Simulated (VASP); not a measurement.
# Ag (Fm-3m) in VASP: single point with PBE+U

Aim: the single point of Ag with PBE+U.

Everything below comes from runs of VASP 6.6.1. Logs are shortened: lines on timing, memory, paths and dates and some standing lists are left out, and cuts for length are marked.

**1. The cell of the first run**

It takes space group Fm-3m (No. 225, cubic). Conventional cell: a = 4.119 Å, b = 4.119 Å, c = 4.119 Å, α = 90.00°, β = 90.00°, γ = 90.00°. Within 3.8 Å of Ag (site symmetry m-3m) lie 12 Ag at 2.91 Å.

**2. Single point, PBE+U**

The input, INCAR:

```
ALGO = Normal
EDIFF = 1E-6
ENCUT = 500
GGA = PE
GGA_COMPAT = F
ISIF = 2
ISMEAR = 0
LASPH = T
LCHARG = F
LDAU = T
LDAUJ = 0
LDAUL = 2
LDAUPRINT = 1
LDAUTYPE = 2
LDAUU = 3
LMAXMIX = 4
LREAL = F
LWAVE = F
NBANDS = 12
NELM = 200
PREC = Accurate
SIGMA = 0.1
```

The input, KPOINTS:

```
k-points
0
Gamma
  22 22 22
```

The input, POSCAR:

```
Ag
1.0
    0.0000000000      2.0595414810      2.0595414810
    2.0595414810      0.0000000000      2.0595414810
    2.0595414810      2.0595414810      0.0000000000
Ag
1
Direct
    0.0000000000      0.0000000000      0.0000000000
```

Potentials or basis: VASP PAW PBE potentials, release 64 (Ag).

Run with:

```sh
> cat potpaw_PBE.64/Ag/POTCAR > POTCAR
> mpirun -np 1 vasp_std > vasp.out
```

OUTCAR:

```text
EDIFF = 1E-6
   ENCUT = 500
   GGA = PE
   ISIF = 2
   ISMEAR = 0
   LASPH = T
   LREAL = F
   NELM = 200
   PREC = Accurate

 ion  position               nearest neighbor table
   1  0.000  0.000  0.000-

  LATTYP: Found a face centered cubic cell.
 ALAT       =     4.1190829620

  Lattice vectors:

 A1 = (   0.0000000000,   2.0595414810,   2.0595414810)
 A2 = (   2.0595414810,   0.0000000000,   2.0595414810)
 A3 = (   2.0595414810,   2.0595414810,   0.0000000000)

Analysis of symmetry for initial positions (statically):
=====================================================================
 Subroutine PRICEL returns:
 Original cell was already a primitive cell.

 Routine SETGRP: Setting up the symmetry group for a
 face centered cubic supercell.

 Subroutine GETGRP returns: Found 48 space group operations
 (whereof 48 operations were pure point group operations)
 out of a pool of 48 trial point group operations.

The static configuration has the point symmetry O_h .

Analysis of symmetry for dynamics (positions and initial velocities):
=====================================================================
 Subroutine PRICEL returns:
 Original cell was already a primitive cell.

 Routine SETGRP: Setting up the symmetry group for a
 face centered cubic supercell.

 Subroutine GETGRP returns: Found 48 space group operations
 (whereof 48 operations were pure point group operations)
 out of a pool of 48 trial point group operations.

The dynamic configuration has the point symmetry O_h .

 Subroutine INISYM returns: Found 48 space group operations
 (whereof 48 operations are pure point group operations),
 and found     1 'primitive' translations

----------------------------------------------------------------------------------------

                                     Primitive cell

  volume of cell :      17.4720

  direct lattice vectors                    reciprocal lattice vectors
     0.000000000  2.059541481  2.059541481    -0.242772483  0.242772483  0.242772483
     2.059541481  0.000000000  2.059541481     0.242772483 -0.242772483  0.242772483
     2.059541481  2.059541481  0.000000000     0.242772483  0.242772483 -0.242772483

  length of vectors
     2.912631495  2.912631495  2.912631495     0.420494276  0.420494276  0.420494276

  position of ions in fractional coordinates (direct lattice)
     0.000000000  0.000000000  0.000000000

  ion indices of the primitive-cell ions
   primitive index   ion index
                 1           1

----------------------------------------------------------------------------------------

 KPOINTS: k-points

Automatic generation of k-mesh.
 Grid dimensions read from file:
 generate k-points for:   22   22   22

 Generating k-lattice:

  Cartesian coordinates                     Fractional coordinates (reciprocal lattice)
    -0.011035113  0.011035113  0.011035113     0.045454545  0.000000000  0.000000000
     0.011035113 -0.011035113  0.011035113     0.000000000  0.045454545  0.000000000
     0.011035113  0.011035113 -0.011035113     0.000000000  0.000000000  0.045454545

  Length of vectors
     0.019113376  0.019113376  0.019113376

  Shift w.r.t. Gamma in fractional coordinates (k-lattice)
     0.000000000  0.000000000  0.000000000

 Subroutine IBZKPT returns following result:
 ===========================================

 Found    328 irreducible k-points:

 Following reciprocal coordinates:
            Coordinates               Weight
  0.000000  0.000000  0.000000      1.000000
  0.045455  0.000000  0.000000      8.000000
  0.090909  0.000000  0.000000      8.000000
  0.136364  0.000000  0.000000      8.000000
  0.181818  0.000000  0.000000      8.000000
  0.227273  0.000000  0.000000      8.000000
[... 16 lines left out ...]
  0.500000  0.045455  0.000000     24.000000
 -0.454545  0.045455  0.000000     24.000000
 [... further k-points ...]
   k-points           NKPTS =    328   k-points in BZ     NKDIM =    328   number of bands    NBANDS=     12
   number of dos      NEDOS =    301   number of ions     NIONS =      1
   total plane-waves  NPLWV =  13824
   dimension x,y,z NGX =    24 NGY =   24 NGZ =   24
   dimension x,y,z NGXF=    48 NGYF=   48 NGZF=   48
   ions per type =               1
   NGX,Y,Z   is equivalent  to a cutoff of  13.70, 13.70, 13.70 a.u.
   NGXF,Y,Z  is equivalent  to a cutoff of  27.40, 27.40, 27.40 a.u.
 SYSTEM =  unknown system
   PREC   = accura    normal or accurate (medium, high low for compatibility)
   ISTART =      0    job   : 0-new  1-cont  2-samecut
   ICHARG =      2    charge: 1-file 2-atom 10-const
   ISPIN  =      1    spin polarized calculation?
   LNONCOLLINEAR =      F non collinear calculations
   LSORBIT =      F    spin-orbit coupling
   LASPH  =      T    aspherical Exc in radial PAW
   ENCUT  =  500.0 eV  36.75 Ry    6.06 a.u.   5.31  5.31  5.31*2*pi/ulx,y,z
   NELM   =    200;   NELMIN=  2; NELMDL= -5     # of ELM steps
   EDIFF  = 0.1E-05   stopping-criterion for ELM
   LREAL  =      F    real-space projection
   EDIFFG = 0.1E-04   stopping-criterion for IOM
   NSW    =      0    number of steps for IOM
   IBRION =     -1    ionic relax: 0-MD 1-quasi-New 2-CG
   NFREE  =      0    steps in history (QN), initial steepest desc. (CG)
   ISIF   =      2    stress and relaxation
   ISYM   =      2    0-nonsym 1-usesym 2-fastsym
   POTIM  = 0.5000    time-step for ionic-motion
   TEBEG  =    0.0;   TEEND  =   0.0 temperature during run
   PSTRESS=    0.0 pullay stress
   NELECT =      11.0000    total number of electrons
   NUPDOWN=      -1.0000    fix difference up-down
   EMIN   =  10.00;   EMAX   =-10.00  energy-range for DOS
   EFERMI =   0.00;   METHOD = LEGACY
   ISMEAR =     0;   SIGMA  =   0.10  broadening in eV -4-tet -1-fermi 0-gaus
   EFERMI_NEDOS =   21; number of points for ismear=-14 and -15
   IALGO  =     38    algorithm
   IMIX   =      4    mixing-type and parameters
     AMIX     =   0.40;   BMIX     =  1.00
     AMIX_MAG =   1.60;   BMIX_MAG =  1.00
  volume/ion in A,a.u.               =      17.47       117.91
  Fermi-wavevector in a.u.,A,eV,Ry     =   1.403110  2.651494 26.786046  1.968719
  Thomas-Fermi vector in A             =   2.525805
   LORBIT       =      0    0 simple, 1 ext, 2 COOP (PROOUT), +10 PAW based schemes
 LDA+U is selected, type is set to LDAUTYPE =  2
   angular momentum for each species LDAUL =     2
   U (eV)           for each species LDAUU =   3.0
   J (eV)           for each species LDAUJ =   0.0
   GGA     = PE    functional components
   LHFCALC =     F    Hartree Fock is set to
   AEXX    =    0.0000 exact exchange contribution
   IVDW    =     0    specifies the selected vdW correction
   LEPSILON=     F    determine dielectric tensor
   LRPA    =     F    only Hartree local field effects (RPA)
 non-spin polarized calculation
 Gauss-broadening in eV      SIGMA  =   0.10
  energy-cutoff  :      500.00
  volume of cell :       17.47
 maximum number of plane-waves:       459
 NGX is ok and might be reduce to    24

atom =   1  type =  1  l = 2

 onsite density matrix

spin component  1

  0.9303  0.0000  0.0000  0.0000  0.0000
  0.0000  0.9303  0.0000  0.0000 -0.0000
  0.0000  0.0000  0.9378  0.0000 -0.0000
  0.0000  0.0000  0.0000  0.9303  0.0000
  0.0000 -0.0000 -0.0000  0.0000  0.9378

spin component  2

  0.9303  0.0000  0.0000  0.0000  0.0000
  0.0000  0.9303  0.0000  0.0000 -0.0000
  0.0000  0.0000  0.9378  0.0000 -0.0000
  0.0000  0.0000  0.0000  0.9303  0.0000
  0.0000 -0.0000 -0.0000  0.0000  0.9378

 occupancies and eigenvectors

  o =  0.9303  v =  0.0000 -0.6794 -0.0000 -0.7337 -0.0000  0.0000  0.0000  0.0000  0.0000  0.0000      0.0000  0.0000  0.0000  0.0000  0.0000  0.0000  0.0000  0.0000  0.0000  0.0000
  o =  0.9303  v =  0.0000  0.0000  0.0000  0.0000  0.0000  0.0000 -0.6794 -0.0000 -0.7337 -0.0000      0.0000  0.0000  0.0000  0.0000  0.0000  0.0000  0.0000  0.0000  0.0000  0.0000
  o =  0.9303  v =  0.0000 -0.7337 -0.0000  0.6794 -0.0000  0.0000  0.0000  0.0000  0.0000  0.0000      0.0000  0.0000  0.0000  0.0000  0.0000  0.0000  0.0000  0.0000  0.0000  0.0000
  o =  0.9303  v =  0.0000  0.0000  0.0000  0.0000  0.0000  1.0000  0.0000  0.0000  0.0000  0.0000      0.0000  0.0000  0.0000  0.0000  0.0000  0.0000  0.0000  0.0000  0.0000  0.0000
  o =  0.9303  v =  1.0000  0.0000  0.0000  0.0000  0.0000  0.0000  0.0000  0.0000  0.0000  0.0000      0.0000  0.0000  0.0000  0.0000  0.0000  0.0000  0.0000  0.0000  0.0000  0.0000
  o =  0.9303  v =  0.0000  0.0000  0.0000  0.0000  0.0000  0.0000 -0.7337 -0.0000  0.6794 -0.0000      0.0000  0.0000  0.0000  0.0000  0.0000  0.0000  0.0000  0.0000  0.0000  0.0000
  o =  0.9378  v =  0.0000  0.0000  0.0000  0.0000  0.0000  0.0000 -0.0000  0.9891 -0.0000  0.1470      0.0000  0.0000  0.0000  0.0000  0.0000  0.0000  0.0000  0.0000  0.0000  0.0000
  o =  0.9378  v =  0.0000 -0.0000  0.9891 -0.0000  0.1470  0.0000  0.0000  0.0000  0.0000  0.0000      0.0000  0.0000  0.0000  0.0000  0.0000  0.0000  0.0000  0.0000  0.0000  0.0000
  o =  0.9378  v =  0.0000 -0.0000 -0.1470  0.0000  0.9891  0.0000  0.0000  0.0000  0.0000  0.0000      0.0000  0.0000  0.0000  0.0000  0.0000  0.0000  0.0000  0.0000  0.0000  0.0000
  o =  0.9378  v =  0.0000  0.0000  0.0000  0.0000  0.0000  0.0000 -0.0000 -0.1470  0.0000  0.9891      0.0000  0.0000  0.0000  0.0000  0.0000  0.0000  0.0000  0.0000  0.0000  0.0000

 number of electron      10.9999999 magnetization

 Free energy of the ion-electron system (eV)
  ---------------------------------------------------
  ext. energy  EPLUGINS =         0.00000000
  ---------------------------------------------------
  free energy    TOTEN  =        -1.69214643 eV

  energy without entropy =       -1.69131178  energy(sigma->0) =       -1.69172911

 E-fermi :   7.9443     XC(G=0): -11.9957

 val. band max:        7.8837354245   @ k =   0.5000   0.0455   0.0000
 cond. band min:       7.9504459629   @ k =   0.5000   0.3636   0.1364
 fundamental gap:      0.0667105384
 Fermi energy:         7.9443422136

 k-point     1 :       0.0000    0.0000    0.0000
  band No.  band energies     occupation
      1       0.5480      2.00000
      2       2.3593      2.00000
      3       2.3593      2.00000
      4       2.3593      2.00000
      5       3.3107      2.00000
      6       3.3107      2.00000
      7      24.1045      0.00000
      8      27.5310      0.00000
      9      27.5310      0.00000
     10      27.5310      0.00000
     11      32.1535      0.00000
     12      32.1653      0.00000
[... 331 lines left out ...]
 k-point    24 :      -0.4545    0.0455    0.0000
  band No.  band energies     occupation
      1       1.0811      2.00000
      2       2.3195      2.00000
      3       2.3623      2.00000
      4       3.9963      2.00000
      5       4.0469      2.00000
      6       7.7122      1.99897
      7      11.5851      0.00000
      8      23.2382      0.00000
      9      25.2193      0.00000
     10      25.7389      0.00000
     11      29.8868      0.00000
     12      30.1482      0.00000

 [... further k-points ...]
[... 5 lines left out ...]
  --------------------------------------------------------------------------------------
  -------------------------------------------------------------------------------------
  Total        0.1588792      0.1588792      0.1588792     -0.0000000      0.0000000     -0.0000000
  in kB       14.5692138     14.5692138     14.5692138     -0.0000000      0.0000000     -0.0000000
  external PRESSURE =      14.5692138 kB  Pullay stress =       0.0000000 kB

 VOLUME and BASIS-vectors are now :
 -----------------------------------------------------------------------------
  energy-cutoff  :      500.00
  volume of cell :       17.47
      direct lattice vectors                 reciprocal lattice vectors
     0.000000000  2.059541481  2.059541481    -0.242772483  0.242772483  0.242772483
     2.059541481  0.000000000  2.059541481     0.242772483 -0.242772483  0.242772483
     2.059541481  2.059541481  0.000000000     0.242772483  0.242772483 -0.242772483

 POSITION                                       TOTAL-FORCE (eV/Angst)
 -----------------------------------------------------------------------------------
      0.00000      0.00000      0.00000         0.000000      0.000000     -0.000000
 -----------------------------------------------------------------------------------
    total drift:                               -0.000000      0.000000      0.000000

  FREE ENERGIE OF THE ION-ELECTRON SYSTEM (eV)
  ---------------------------------------------------
  free  energy   TOTEN  =        -1.6921464328 eV

  energy  without entropy=       -1.6913117790  energy(sigma->0) =       -1.69172911
```

It took 42 s on 1 thread of Intel Xeon 8259CL, shared host; peak memory 0.19 GiB.

What came out:

* Free energy: -1.6921 eV
* Pressure: 1.5 GPa
* Band gap on the k mesh: zero (an odd number of electrons rules out a gap without spin polarisation)

Eigenvalues of the final occupation matrices:
| site | spin | trace | eigenvalues |
| --- | --- | --- | --- |
| site 1 d | 1 | 4.67 | 0.93 0.93 0.93 0.94 0.94 |
| site 1 d | 2 | 4.67 | 0.93 0.93 0.93 0.94 0.94 |

Caveat: U without spin polarisation on a metal has little footing; the U is typed as a test and isn't derived for this compound.

The gap in the log of VASP goes by the Fermi energy; the results here count the filled bands.